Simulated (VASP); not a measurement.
## ScCr: single point with PBE

ScCr:

```xyz
2
Lattice="1.6397 2.8401 0.0000 -1.6397 2.8401 0.0000 0.0000 0.0000 3.2026" Properties=species:S:1:pos:R:3 pbc="T T T"
Sc    0.0000    0.0000    0.0000
Cr    0.0000    3.7867    1.6013
```

* Program: VASP 6.6.1
* Task: single point
* Functional: PBE
* Potentials or basis: VASP PAW PBE potentials, release 64 (Sc_sv, Cr_pv)
* Cutoff: 500 eV
* k mesh: 6 × 6 × 6
* Occupations: gaussian, width 0.2512 eV
* Spin: no spin polarisation

```yaml
Pressure: 22.3 GPa
Band_gap_on_the_k_mesh: zero (an odd number of electrons rules out a gap without spin polarisation)
```

Stress tensor (GPa, compression positive):
```
12.69  0.00  0.00
 0.00 12.69  0.00
 0.00  0.00 41.48
```

Levels at points of the mesh, in eV from the Fermi level:
```csv
k point,band 7,band 8,band 9,band 10,band 11,band 12,band 13,band 14,band 15,band 16
"(0.00, 0.00, 0.00)",-26.36,-5.73,-2.87,-0.26,-0.26,0.17,0.17,2.50,2.50,3.44
"(0.50, 0.00, 0.00)",-26.40,-2.76,-2.36,-1.28,-0.47,-0.30,0.93,2.32,3.64,3.79
"(0.00, 0.50, 0.00)",-26.40,-2.76,-2.36,-1.28,-0.47,-0.30,0.93,2.32,3.64,3.79
"(0.00, 0.00, 0.50)",-26.34,-2.49,-2.12,-1.18,-1.18,-0.99,-0.99,2.05,5.03,5.03
"(0.50, 0.00, 0.50)",-26.43,-2.21,-1.77,0.04,0.58,0.60,1.10,1.45,2.86,3.35
"(0.00, 0.50, 0.50)",-26.43,-2.21,-1.77,0.04,0.58,0.60,1.10,1.45,2.86,3.35
```

Run time: 17 s on 1 thread of Intel Xeon 8481C (shared host), peak memory 0.15 GiB.

Caveat: the k points lie up to 0.37 Å⁻¹ apart, too coarse for converged energies and pressures of a metal; so wide a smearing shifts energies and pressures; the run has no spin polarisation. Spin polarisation is off, so any magnetic state and its effect on volume and gap are missing.
